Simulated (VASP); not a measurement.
YF6, 7 atoms in the cell. Symmetry: P4/mmm, No. 123, tetragonal system. Conventional cell: a = 6.059 Å, b = 6.059 Å, c = 4.285 Å, α = 90.00°, β = 90.00°, γ = 90.00°. Within 2.8 Å of Y (site symmetry 4/mmm) lie 6 F at 2.14 Å. Within 2.8 Å of F (site symmetry 4/mmm) lie 2 Y at 2.14 Å. Within 4.0 Å of F (site symmetry 4/mmm) lie 8 F at 3.03 Å. F (site symmetry m2m) has 1 Y at 2.14 Å within 2.8 Å.  This cell differs from its parent crystal: atoms taken out.

```yaml
Program: VASP 6.6.1
Task: single point
Functional: PBE
Potentials_or_basis: VASP PAW PBE potentials, release 64 (Y_sv, F)
Cutoff: 600 eV
k_mesh: 4 × 4 × 4
Occupations: gaussian, width 0.1 eV
Spin: no spin polarisation
Dipole_correction: no
Further_INCAR_settings: ALGO = Normal; EDIFF = 1e-06; NBANDS = 36
```

Potentials or basis: VASP PAW PBE potentials, release 64 (Y_sv, F).

Run with:

```sh
$ cat potpaw_PBE.64/Y_sv/POTCAR potpaw_PBE.64/F/POTCAR > POTCAR
$ mpirun -np 1 vasp_std > vasp.out
```

Hardware: 1 thread of Intel Xeon 8481C, on a shared host.

Q: Estimate the wall time of this run.

A: It took 3.6 min on 1 thread of Intel Xeon 8481C, with other jobs on the host, peak memory 0.33 GiB. Counts: scf iterations 26, k points 18.
